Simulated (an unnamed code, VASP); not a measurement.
Two plane-wave programs on GeSe

The input INCAR:

```
PREC = Accurate ; ENCUT = 410
EDIFF = 1E-6 ; ISMEAR = -4
SIGMA = 0.05 ; LREAL = False
LASPH = True ; NELM = 120
ALGO = Normal ; ISIF = 2
LWAVE = False ; LCHARG = False
LDIPOL = True ; IDIPOL = 3
DIPOL = 0.5 0.5 0.395 ; GGA = PE
IVDW = 12 ; NBANDS = 50
GGA_COMPAT = False ; NELMDL = -8
```

File KPOINTS:

```
regular mesh
0
Gamma
  7 6 1
```

Contents of POSCAR:

```
GeSe
1.0
    3.9628572741      0.0000000000      0.0000000000
    0.0000000000      4.2334888656      0.0000000000
    0.0000000000      0.0000000000     22.7020379072
Ge Se
4 4
Direct
    0.7500000000      0.5989649146      0.2021365043
    0.2500000000      0.0989649146      0.3088757230
    1.5000000000      1.5989649146      0.4801300033
    1.0000000000      1.0989649146      0.5868692220
    0.2500000000      0.0174857244      0.1982200901
    0.7500000000      0.5174857244      0.3127921371
    1.0000000000      1.0174857244      0.4762135892
    1.5000000000      1.5174857244      0.5907856362
```

Input for the unnamed code:

```yaml
crystal:
  lattice:
    - [3.9628572741, 0.0, 0.0]
    - [0.0, 4.2334888656, 0.0]
    - [0.0, 0.0, 22.7020379072]
  atoms:
    - { symbol: Ge, position: [0.75, 0.5989649146, 0.2021365043] }
    - { symbol: Se, position: [0.25, 0.0174857244, 0.1982200901] }
    - { symbol: Se, position: [0.75, 0.5174857244, 0.3127921371] }
    - { symbol: Ge, position: [0.25, 0.0989649146, 0.308875723] }
    - { symbol: Ge, position: [1.5, 1.5989649146, 0.4801300033] }
    - { symbol: Se, position: [1.0, 1.0174857244, 0.4762135892] }
    - { symbol: Se, position: [1.5, 1.5174857244, 0.5907856362] }
    - { symbol: Ge, position: [1.0, 1.0989649146, 0.586869222] }
kpoints:
  mp_grid: { grid: [7, 6, 1] }
hamiltonian:
  xc: pbe
  pseudopotentials: { kind: paw, paw: { folder: soft_1 } }
  dispersion: d3bj
scf:
  occupations: { method: tetrahedron_uncorrected }
output:
  forces: true
  eigenvalues: true
efield:
  axis: 3
  dipole_correction: true
  ramp_width: 0.04
```

Alike in both runs: task single point; functional PBE; dispersion D3(BJ); k mesh 7 × 6 × 1; no spin polarisation.

```csv
,VASP,unnamed code
version,VASP 6.6.1,unnamed code
potentials or method,"VASP PAW PBE potentials, release 64 (Ge_d, Se)","scalar-relativistic, plane waves, PAW"
plane-wave cutoff (eV),410,420
occupations,tetrahedron,tetrahedron-uncorrected
valence electrons in the cell,80,120
```

VASP gave:

```
gap on the k mesh at the Fermi level (eV) : 1.25
rms of the force components (eV/Å)        : 0.069
```

Question: Which values does the unnamed code return?

Answer: gap on the k mesh at the Fermi level (eV): 1.25; rms of the force components (eV/Å): 0.062.

VASP's potentials hold 80 valence electrons a cell and the unnamed code's 120, so a difference there can come from the potentials and not from the codes. The unnamed code's warnings: band table not solved further, dispersion switch in reach.

Run times:

- unnamed code: 8.6 s of wall time on 2 threads of an AMD EPYC 9R45 (Zen 5), started by `dft run input.yaml --threads 2 --pin off --max-ram 6144MiB --backend cpu --events-out ev --progress --plain --runs-dir out`.

Each run was timed once on a host shared with other jobs, which can slow it. A time includes anything else that the run computed. The unnamed code was a development build. These times show the scale of the cost.
